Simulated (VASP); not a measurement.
# MgI2 (P-3m1) in VASP: notebook

MgI2 is run at these levels: PBE; tasks: single point, relaxation of cell and atoms, relaxation of the atoms.

Program: VASP 6.6.1. These are calculated values, not measurements. Logs are shortened: lines on timing, memory, paths and dates and some standing lists are left out, and cuts for length are marked.

## 1. The cell of the first run

It takes space group P-3m1 (No. 164, trigonal). The conventional cell has a = 4.208 Å, b = 4.208 Å, c = 7.874 Å, α = 90.00°, β = 90.00°, γ = 120.00°. Mg (site symmetry -3m) has 6 I at 2.95 Å within 3.9 Å. Within 3.9 Å of I (site symmetry 3m) lie 3 Mg at 2.95 Å.

## 2. Single point, PBE

INCAR reads:

```
SYSTEM = MgI2
ALGO = Normal
EDIFF = 1E-6
ENCUT = 520
GGA = PE
ISIF = 2
ISMEAR = 0
LASPH = .True.
LCHARG = .True.
LELF = .True.
LREAL = .False.
LVHAR = .True.
LWAVE = .False.
NBANDS = 15
NELM = 100
PREC = Accurate
SIGMA = 0.02
```

KPOINTS reads:

```
k-points
0
Gamma
  6 6 4
  0 0 0
```

POSCAR reads:

```
MgI2
1.0
    4.2076333823      0.0000000000      0.0000000000
   -2.1038166912      3.6439173989      0.0000000000
    0.0000000000      0.0000000000      7.8739101532
Mg I
1 2
Direct
    0.0000000000      0.0000000000      0.0000000000
    0.3333333333      0.6666666667      0.7875523626
    0.6666666667      0.3333333333      0.2124476374
```

Potentials or basis: VASP PAW PBE potentials, release 64 (Mg, I).

Launch:

```console
> cat potpaw_PBE.64/Mg/POTCAR potpaw_PBE.64/I/POTCAR > POTCAR
> mpirun -np 1 vasp_std > vasp.out
```

OUTCAR:

```text
SYSTEM = MgI2
   EDIFF = 1E-6
   ENCUT = 520
   GGA = PE
   ISIF = 2
   ISMEAR = 0
   LASPH = .True.
   LREAL = .False.
   NELM = 100
   PREC = Accurate

 ion  position               nearest neighbor table
   1  0.000  0.000  0.000-   2 2.95   3 2.95   3 2.95   2 2.95   3 2.95   2 2.95
   2  0.333  0.667  0.788-   1 2.95   1 2.95   1 2.95
   3  0.667  0.333  0.212-   1 2.95   1 2.95   1 2.95

  LATTYP: Found a hexagonal cell.
 ALAT       =     4.2076333823
 C/A-ratio  =     1.8713394057

  Lattice vectors:

 A1 = (   4.2076333823,   0.0000000000,   0.0000000000)
 A2 = (  -2.1038166912,   3.6439173989,   0.0000000000)
 A3 = (   0.0000000000,   0.0000000000,   7.8739101532)

Analysis of symmetry for initial positions (statically):
=====================================================================
 Subroutine PRICEL returns:
 Original cell was already a primitive cell.

 Routine SETGRP: Setting up the symmetry group for a
 hexagonal supercell.

 Subroutine GETGRP returns: Found 12 space group operations
 (whereof 12 operations were pure point group operations)
 out of a pool of 24 trial point group operations.

The static configuration has the point symmetry D_3d.

Analysis of symmetry for dynamics (positions and initial velocities):
=====================================================================
 Subroutine PRICEL returns:
 Original cell was already a primitive cell.

 Routine SETGRP: Setting up the symmetry group for a
 hexagonal supercell.

 Subroutine GETGRP returns: Found 12 space group operations
 (whereof 12 operations were pure point group operations)
 out of a pool of 24 trial point group operations.

The dynamic configuration has the point symmetry D_3d.

 Subroutine INISYM returns: Found 12 space group operations
 (whereof 12 operations are pure point group operations),
 and found     1 'primitive' translations

----------------------------------------------------------------------------------------

                                     Primitive cell

  volume of cell :     120.7249

  direct lattice vectors                    reciprocal lattice vectors
     4.207633382  0.000000000  0.000000000     0.237663292  0.137214965  0.000000000
    -2.103816691  3.643917399  0.000000000     0.000000000  0.274429931  0.000000000
     0.000000000  0.000000000  7.873910153     0.000000000  0.000000000  0.127001703

  length of vectors
     4.207633382  4.207633382  7.873910153     0.274429931  0.274429931  0.127001703

  position of ions in fractional coordinates (direct lattice)
[... 93 lines left out ...]
   EMIN   =  10.00;   EMAX   =-10.00  energy-range for DOS
   EFERMI =   0.00;   METHOD = LEGACY
   ISMEAR =     0;   SIGMA  =   0.02  broadening in eV -4-tet -1-fermi 0-gaus
   EFERMI_NEDOS =   21; number of points for ismear=-14 and -15
   IALGO  =     38    algorithm
   IMIX   =      4    mixing-type and parameters
     AMIX     =   0.40;   BMIX     =  1.00
     AMIX_MAG =   1.60;   BMIX_MAG =  1.00
  volume/ion in A,a.u.               =      40.24       271.56
  Fermi-wavevector in a.u.,A,eV,Ry     =   0.834672  1.577301  9.478872  0.696677
  Thomas-Fermi vector in A             =   1.948103
   LORBIT       =      0    0 simple, 1 ext, 2 COOP (PROOUT), +10 PAW based schemes
   GGA     = PE    functional components
   LHFCALC =     F    Hartree Fock is set to
   AEXX    =    0.0000 exact exchange contribution
   IVDW    =     0    specifies the selected vdW correction
   LEPSILON=     F    determine dielectric tensor
   LRPA    =     F    only Hartree local field effects (RPA)
 non-spin polarized calculation
 Gauss-broadening in eV      SIGMA  =   0.02
  energy-cutoff  :      520.00
  volume of cell :      120.72
 maximum number of plane-waves:      3300
 NGX is ok and might be reduce to    32

 number of electron      16.0000000 magnetization

 Free energy of the ion-electron system (eV)
  ---------------------------------------------------
  ext. energy  EPLUGINS =         0.00000000
  ---------------------------------------------------
  free energy    TOTEN  =        -7.73887875 eV

  energy without entropy =       -7.73887875  energy(sigma->0) =       -7.73887875

 E-fermi :   1.0065     XC(G=0):  -7.3938

 val. band max:        0.8623771233   @ k =   0.0000   0.0000   0.0000
 cond. band min:       4.4726111380   @ k =   0.5000  -0.0000   0.5000
 fundamental gap:      3.6102340147
 Fermi energy:         1.0064688993

 k-point     1 :       0.0000    0.0000    0.0000
  band No.  band energies     occupation
      1     -10.8839      2.00000
      2     -10.3523      2.00000
      3      -2.1176      2.00000
      4       0.5651      2.00000
      5       0.5789      2.00000
      6       0.5789      2.00000
      7       0.8624      2.00000
      8       0.8624      2.00000
      9       4.5746      0.00000
     10       5.7620      0.00000
     11       7.5553      0.00000
     12       7.5553      0.00000
     13       7.7615      0.00000
     14       9.0133      0.00000
[... 401 lines left out ...]
      2     -10.1342      2.00000
      3      -2.1245      2.00000
      4      -1.4867      2.00000
      5      -1.4867      2.00000
      6      -0.9707      2.00000
      7       0.2662      2.00000
      8       0.2662      2.00000
      9       5.4482      0.00000
     10       6.9806      0.00000
     11       6.9806      0.00000
     12       8.4849      0.00000
     13       9.1872      0.00000
     14       9.2294      0.00000
     15       9.5494      0.00000

------------------------ aborting loop because EDIFF is reached ----------------------------------------

  FORCE on cell =-STRESS in cart. coord.  units (eV):
  Direction    XX          YY          ZZ          XY          YZ          ZX
  --------------------------------------------------------------------------------------
  -------------------------------------------------------------------------------------
  Total       -0.0416824     -0.0416824     -0.0344876      0.0000000      0.0000000      0.0000000
  in kB       -0.5531805     -0.5531805     -0.4576962      0.0000000      0.0000000      0.0000000
  external PRESSURE =      -0.5213524 kB  Pullay stress =       0.0000000 kB

 VOLUME and BASIS-vectors are now :
 -----------------------------------------------------------------------------
  energy-cutoff  :      520.00
  volume of cell :      120.72
      direct lattice vectors                 reciprocal lattice vectors
     4.207633382  0.000000000  0.000000000     0.237663292  0.137214965  0.000000000
    -2.103816691  3.643917399  0.000000000     0.000000000  0.274429931  0.000000000
     0.000000000  0.000000000  7.873910153     0.000000000  0.000000000  0.127001703

 POSITION                                       TOTAL-FORCE (eV/Angst)
 -----------------------------------------------------------------------------------
      0.00000      0.00000      0.00000        -0.000000      0.000000      0.000000
     -0.00000      2.42928      6.20112        -0.000000      0.000000      0.009703
      2.10382      1.21464      1.67279         0.000000     -0.000000     -0.009703
 -----------------------------------------------------------------------------------
    total drift:                               -0.000000     -0.000000      0.000000

  FREE ENERGIE OF THE ION-ELECTRON SYSTEM (eV)
  ---------------------------------------------------
  free  energy   TOTEN  =        -7.7388787498 eV

  energy  without entropy=       -7.7388787498  energy(sigma->0) =       -7.73887875
```

Run time: 29 s. Hardware: 1 thread of Intel Xeon Platinum 8275CL at 3.00GHz (Skylake/Cascade Lake), shared host; peak memory 0.25 GiB.

Results:

```yaml
Free_energy: -7.7389 eV
Pressure: -0.1 GPa
Largest_force: 0.010 eV/Å
Band_gap_on_the_k_mesh: 3.61 eV (least direct gap 3.71 eV)
```

Forces on the atoms (eV/Å):
```
Mg   0.000  0.000  0.000
I    0.000  0.000  0.010
I    0.000  0.000 -0.010
```

Caveat: spin-orbit coupling is left out, which moves the levels of the heavy elements; this functional lacks dispersion, which binds layers or chains, so the pressure and a relaxed spacing across them are unreliable.

(Part 1 of 2 ends here.)
